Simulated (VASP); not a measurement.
# Sb: relaxation of cell and atoms with r2SCAN

The system is Sb.

```xyz
4
Lattice="3.5784 0.0000 0.0000 -1.7892 3.0990 0.0000 0.0000 0.0000 11.5410" Properties=species:S:1:pos:R:3 pbc="T T T"
Sb    0.0000    0.0000    0.0000
Sb    0.0000    0.0000    5.7705
Sb    0.0000    2.0660    8.6558
Sb    1.7892    1.0330    2.8853
```

This isn't the form of Sb at room conditions, which is rhombohedral.

```json
{"Program": "VASP 6.6.1", "Task": "relaxation of cell and atoms", "Functional": "r2SCAN", "Potentials or basis": "VASP PAW PBE potentials, release 64 (Sb)", "Cutoff": "600 eV", "k mesh": "6 × 6 × 2", "Occupations": "gaussian, width 0.1 eV", "Spin": "no spin polarisation", "Dipole correction": "no", "Further INCAR settings": "ALGO = Normal; EDIFF = 1e-07; IBRION = 2; EDIFFG = -0.04; NSW = 90; ISIF = 3"}
```

The relaxed volume is 27.10 Å³/atom and the relaxed cell is a = 3.331 Å, b = 3.331 Å, c = 11.279 Å, α = 90.00°, β = 90.00°, γ = 120.00°. The space group after relaxing (to 0.1 Å) is P6_3/mmc (No. 194), the energy gained by relaxing is 145.1 meV/atom and the ionic steps are 6. The pressure after relaxing is -0.1 GPa and the band gap on the k mesh is zero (bands 10 and 11 overlap by 7.66 eV).

Step by step:
| step | energy change (eV) | largest force (eV/Å) | pressure (GPa) | volume (Å³) |
| --- | --- | --- | --- | --- |
| 1 | 0.0000 | 0.0000 | -7.22 | 127.98 |
| 2 | -0.5193 | 0.0000 | 3.51 | 103.05 |
| 3 | -0.5648 | 0.0000 | 0.36 | 107.69 |
| 4 | -0.5798 | 0.0000 | 0.24 | 107.83 |
| 5 | -0.5802 | 0.0000 | 0.24 | 107.81 |
| 6 | -0.5805 | 0.0000 | -0.11 | 108.41 |

Final structure:
```
CELL_PARAMETERS angstrom
3.33141 0.00000 0.00000
-1.66571 2.88509 0.00000
0.00000 0.00000 11.27908
ATOMIC_POSITIONS crystal
Sb 0.00000 0.00000 0.00000
Sb 0.00000 0.00000 0.50000
Sb 0.33333 0.66667 0.75000
Sb 0.66667 0.33333 0.25000
```

Levels at points of the mesh, in eV from the Fermi level:
```csv
k point,band 7,band 8,band 9,band 10,band 11,band 12,band 13,band 14
"(0.00, 0.00, 0.00)",-1.01,4.40,4.40,5.12,5.12,5.12,5.12,5.27
"(0.50, 0.00, 0.00)",-3.98,-3.62,-1.65,-0.77,0.88,1.85,2.04,2.12
"(0.00, 0.00, 0.50)",2.73,2.73,4.60,4.60,4.60,4.60,5.73,5.73
"(0.50, 0.00, 0.50)",-4.52,-4.52,-0.33,-0.33,1.20,1.20,1.31,1.31
```

It took 5.9 min on 1 thread of Intel(R) Xeon(R) 6975P-C (Granite Rapids) (shared host), peak memory 0.32 GiB.

Caveat: the volume moved by over 15 % at a fixed basis, so the end points are rough; the PAW data sets were made with another functional, which shifts forces and pressure a little; spin-orbit coupling is left out, which moves the levels of the heavy elements.
